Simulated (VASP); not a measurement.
# SbPt (P6_3/mmc) in VASP: a series of runs, part 2 of 2

VASP 6.6.1. The steps go on from the part before.

## (6) Single point, LDA (20.16 Å³/atom)

This run uses another cell than the first one, of 20.16 Å³/atom.

Contents of INCAR:

```
SYSTEM = SbPt
  PREC = Accurate
  ENCUT = 520
  EDIFF = 1E-6
  ISMEAR = 0
  SIGMA = 0.05
  LREAL = .False.
  LASPH = .True.
  NELM = 60
  ALGO = Normal
  ISIF = 2
  LWAVE = .False.
  LCHARG = .False.
  NBANDS = 23
```

Contents of KPOINTS:

```
Automatic mesh
0
Gamma
  6 6 4
  0 0 0
```

Contents of POSCAR:

```
SbPt
1.0
    4.1150687866      0.0000000000      0.0000000000
   -2.0575343933      3.5637541075      0.0000000000
    0.0000000000      0.0000000000      5.4981900919
Sb Pt
2 2
Direct
    0.3333333333      0.6666666667      0.2500000000
    0.6666666667      0.3333333333      0.7500000000
    0.0000000000      0.0000000000      0.0000000000
    0.0000000000      0.0000000000      0.5000000000
```

Potentials or basis: VASP PAW LDA potentials, release 64 (Sb, Pt).

Run with:

```sh
> cat potpaw_LDA.64/Sb/POTCAR potpaw_LDA.64/Pt/POTCAR > POTCAR
> mpirun -np 1 vasp_std > vasp.out
```

OUTCAR:

```text
SYSTEM = SbPt
   PREC = Accurate
   ENCUT = 520
   EDIFF = 1E-6
   ISMEAR = 0
   LREAL = .False.
   LASPH = .True.
   NELM = 60
   ISIF = 2

 ion  position               nearest neighbor table
   1  0.333  0.667  0.250-   3 2.74   4 2.74   3 2.74   4 2.74   3 2.74   4 2.74   2 3.63   2 3.63
                             2 3.63   2 3.63   2 3.63   2 3.63
   2  0.667  0.333  0.750-   3 2.74   4 2.74   3 2.74   4 2.74   3 2.74   4 2.74   1 3.63   1 3.63
                             1 3.63   1 3.63   1 3.63   1 3.63
   3  0.000  0.000  0.000-   1 2.74   2 2.74   1 2.74   2 2.74   2 2.74   1 2.74   4 2.75   4 2.75

   4  0.000  0.000  0.500-   1 2.74   2 2.74   1 2.74   2 2.74   2 2.74   1 2.74   3 2.75   3 2.75

  LATTYP: Found a hexagonal cell.
 ALAT       =     4.1150687866
 C/A-ratio  =     1.3361113452

  Lattice vectors:

 A1 = (   4.1150687866,   0.0000000000,   0.0000000000)
 A2 = (  -2.0575343933,   3.5637541075,   0.0000000000)
 A3 = (   0.0000000000,   0.0000000000,   5.4981900919)

Analysis of symmetry for initial positions (statically):
=====================================================================
 Subroutine PRICEL returns:
 Original cell was already a primitive cell.

 Routine SETGRP: Setting up the symmetry group for a
 hexagonal supercell.

 Subroutine GETGRP returns: Found 24 space group operations
 (whereof 12 operations were pure point group operations)
 out of a pool of 24 trial point group operations.

The static configuration has the point symmetry D_3d.
 The point group associated with its full space group is D_6h.

Analysis of symmetry for dynamics (positions and initial velocities):
=====================================================================
 Subroutine PRICEL returns:
 Original cell was already a primitive cell.

 Routine SETGRP: Setting up the symmetry group for a
 hexagonal supercell.

 Subroutine GETGRP returns: Found 24 space group operations
 (whereof 12 operations were pure point group operations)
 out of a pool of 24 trial point group operations.

The dynamic configuration has the point symmetry D_3d.
 The point group associated with its full space group is D_6h.

 Subroutine INISYM returns: Found 24 space group operations
 (whereof 12 operations are pure point group operations),
 and found     1 'primitive' translations

----------------------------------------------------------------------------------------

                                     Primitive cell

  volume of cell :      80.6315

  direct lattice vectors                    reciprocal lattice vectors
     4.115068787  0.000000000  0.000000000     0.243009304  0.140301487  0.000000000
    -2.057534393  3.563754107  0.000000000     0.000000000  0.280602974  0.000000000
     0.000000000  0.000000000  5.498190092     0.000000000  0.000000000  0.181878033

  length of vectors
     4.115068787  4.115068787  5.498190092     0.280602974  0.280602974  0.181878033

  position of ions in fractional coordinates (direct lattice)
     0.333333333  0.666666667  0.250000000
     0.666666667  0.333333333  0.750000000
     0.000000000  0.000000000  0.000000000
     0.000000000  0.000000000  0.500000000

  ion indices of the primitive-cell ions
   primitive index   ion index
                 1           1
                 2           2
                 3           3
                 4           4

[... 30 lines left out ...]
  0.333333  0.000000  0.000000      6.000000
  0.500000  0.000000  0.000000      3.000000
  0.166667  0.166667  0.000000      6.000000
  0.333333  0.166667  0.000000     12.000000
[... 13 lines left out ...]
  0.333333  0.166667  0.500000     12.000000
  0.333333  0.333333  0.500000      2.000000
   k-points           NKPTS =     21   k-points in BZ     NKDIM =     21   number of bands    NBANDS=     23
   number of dos      NEDOS =    301   number of ions     NIONS =      4
   total plane-waves  NPLWV =  43008
   dimension x,y,z NGX =    32 NGY =   32 NGZ =   42
   dimension x,y,z NGXF=    64 NGYF=   64 NGZF=   84
   ions per type =               2   2
   NGX,Y,Z   is equivalent  to a cutoff of  12.93, 12.93, 12.70 a.u.
   NGXF,Y,Z  is equivalent  to a cutoff of  25.86, 25.86, 25.40 a.u.
 SYSTEM =  SbPt
   PREC   = accura    normal or accurate (medium, high low for compatibility)
   ISTART =      0    job   : 0-new  1-cont  2-samecut
   ICHARG =      2    charge: 1-file 2-atom 10-const
   ISPIN  =      1    spin polarized calculation?
   LNONCOLLINEAR =      F non collinear calculations
   LSORBIT =      F    spin-orbit coupling
   LASPH  =      T    aspherical Exc in radial PAW
   ENCUT  =  520.0 eV  38.22 Ry    6.18 a.u.   7.65  7.65 10.22*2*pi/ulx,y,z
   NELM   =     60;   NELMIN=  2; NELMDL= -5     # of ELM steps
   EDIFF  = 0.1E-05   stopping-criterion for ELM
   LREAL  =      F    real-space projection
   EDIFFG = 0.1E-04   stopping-criterion for IOM
   NSW    =      0    number of steps for IOM
   IBRION =     -1    ionic relax: 0-MD 1-quasi-New 2-CG
   NFREE  =      0    steps in history (QN), initial steepest desc. (CG)
   ISIF   =      2    stress and relaxation
   ISYM   =      2    0-nonsym 1-usesym 2-fastsym
   POTIM  = 0.5000    time-step for ionic-motion
   TEBEG  =    0.0;   TEEND  =   0.0 temperature during run
   PSTRESS=    0.0 pullay stress
   NELECT =      30.0000    total number of electrons
   NUPDOWN=      -1.0000    fix difference up-down
   EMIN   =  10.00;   EMAX   =-10.00  energy-range for DOS
   EFERMI =   0.00;   METHOD = LEGACY
   ISMEAR =     0;   SIGMA  =   0.05  broadening in eV -4-tet -1-fermi 0-gaus
   EFERMI_NEDOS =   21; number of points for ismear=-14 and -15
   IALGO  =     38    algorithm
   IMIX   =      4    mixing-type and parameters
     AMIX     =   0.40;   BMIX     =  1.00
     AMIX_MAG =   1.60;   BMIX_MAG =  1.00
  volume/ion in A,a.u.               =      20.16       136.03
  Fermi-wavevector in a.u.,A,eV,Ry     =   1.177462  2.225081 18.863359  1.386418
  Thomas-Fermi vector in A             =   2.313809
   LORBIT       =      0    0 simple, 1 ext, 2 COOP (PROOUT), +10 PAW based schemes
   GGA     = CA    functional components
   LHFCALC =     F    Hartree Fock is set to
   AEXX    =    0.0000 exact exchange contribution
   IVDW    =     0    specifies the selected vdW correction
   LEPSILON=     F    determine dielectric tensor
   LRPA    =     F    only Hartree local field effects (RPA)
 non-spin polarized calculation
 Gauss-broadening in eV      SIGMA  =   0.05
  energy-cutoff  :      520.00
  volume of cell :       80.63
 maximum number of plane-waves:      2211
 NGX is ok and might be reduce to    32

 number of electron      29.9999999 magnetization

 Free energy of the ion-electron system (eV)
  ---------------------------------------------------
  ext. energy  EPLUGINS =         0.00000000
  ---------------------------------------------------
  free energy    TOTEN  =       -26.37101334 eV

  energy without entropy =      -26.36950445  energy(sigma->0) =      -26.37025889

 E-fermi :  10.1460     XC(G=0): -11.6705

 val. band max:       10.1111955994   @ k =   0.3333   0.0000   0.2500
 cond. band min:      10.3331197644   @ k =   0.3333   0.0000   0.0000
 fundamental gap:      0.2219241650
 Fermi energy:        10.1460237245

 k-point     1 :       0.0000    0.0000    0.0000
  band No.  band energies     occupation
      1      -2.8671      2.00000
      2       1.0277      2.00000
      3       3.0483      2.00000
      4       4.0914      2.00000
      5       4.0914      2.00000
      6       4.2351      2.00000
[... 535 lines left out ...]
     22      16.3135      0.00000
     23      18.7963      0.00000

------------------------ aborting loop because EDIFF is reached ----------------------------------------

  FORCE on cell =-STRESS in cart. coord.  units (eV):
  Direction    XX          YY          ZZ          XY          YZ          ZX
  --------------------------------------------------------------------------------------
  -------------------------------------------------------------------------------------
  Total        0.1362642      0.1362642      0.1914014      0.0000000      0.0000000     -0.0000000
  in kB        2.7076197      2.7076197      3.8032180      0.0000000      0.0000000     -0.0000000
  external PRESSURE =       3.0728191 kB  Pullay stress =       0.0000000 kB

 VOLUME and BASIS-vectors are now :
 -----------------------------------------------------------------------------
  energy-cutoff  :      520.00
  volume of cell :       80.63
      direct lattice vectors                 reciprocal lattice vectors
     4.115068787  0.000000000  0.000000000     0.243009304  0.140301487  0.000000000
    -2.057534393  3.563754107  0.000000000     0.000000000  0.280602974  0.000000000
     0.000000000  0.000000000  5.498190092     0.000000000  0.000000000  0.181878033

 POSITION                                       TOTAL-FORCE (eV/Angst)
 -----------------------------------------------------------------------------------
     -0.00000      2.37584      1.37455        -0.000000      0.000000      0.000000
      2.05753      1.18792      4.12364         0.000000     -0.000000      0.000000
      0.00000      0.00000      0.00000        -0.000000     -0.000000      0.000000
      0.00000      0.00000      2.74910        -0.000000     -0.000000      0.000000
 -----------------------------------------------------------------------------------
    total drift:                               -0.000000      0.000000      0.000000

  FREE ENERGIE OF THE ION-ELECTRON SYSTEM (eV)
  ---------------------------------------------------
  free  energy   TOTEN  =       -26.3710133352 eV

  energy  without entropy=      -26.3695044534  energy(sigma->0) =      -26.37025889
```

stdout:

```text
POSCAR found type information on POSCAR SbPt
 POSCAR found :  2 types and       4 ions
 scaLAPACK will be used
 LDA part: xc-table for (Slater(with rela. corr.)+CA(PZ))
 , standard interpolation
 POSCAR, INCAR and KPOINTS ok, starting setup
 FFT: planning ... GRIDC
 FFT: planning ... GRID_SOFT
 FFT: planning ... GRID
 WAVECAR not read
 entering main loop
```

Run time: 43 s. Hardware: 1 thread of Oxide Virtual Turin-like, shared host; peak memory 0.15 GiB.

What came out:

```
Free energy            : -26.3710 eV
Pressure               : 0.3 GPa
Band gap on the k mesh : zero (bands 15 and 16 overlap by 4.14 eV)
```

Caveat: spin-orbit coupling is left out, which moves the levels of the heavy elements.

## (7) Summary

```tsv
cell	gap on the mesh (eV)	pressure (GPa)
a = 4.118, b = 4.118, c = 5.503 Å, angles 90.0, 90.0, 120.0°, 4 atoms	none	-0.1
a = 4.054, b = 4.054, c = 5.440 Å, angles 90.0, 90.0, 120.0°, 4 atoms	none	7.4
a = 4.085, b = 4.085, c = 5.469 Å, angles 90.0, 90.0, 120.0°, 4 atoms	none	3.7
a = 4.115, b = 4.115, c = 5.498 Å, angles 90.0, 90.0, 120.0°, 4 atoms	none	0.3
```

Alike in all rows: task single point; level LDA; potentials or basis VASP PAW LDA potentials, release 64 (Sb, Pt); no spin polarisation; k mesh 6 × 6 × 4; cutoff (eV) 520; smearing gaussian 0.05 eV.

Caveats: spin-orbit coupling is left out, which moves the levels of the heavy elements; the cell stands under pressure (at least some runs).

Absolute energies hang on the potentials; compare differences alone.

The gap in the log of VASP goes by the Fermi energy; the results here count the filled bands.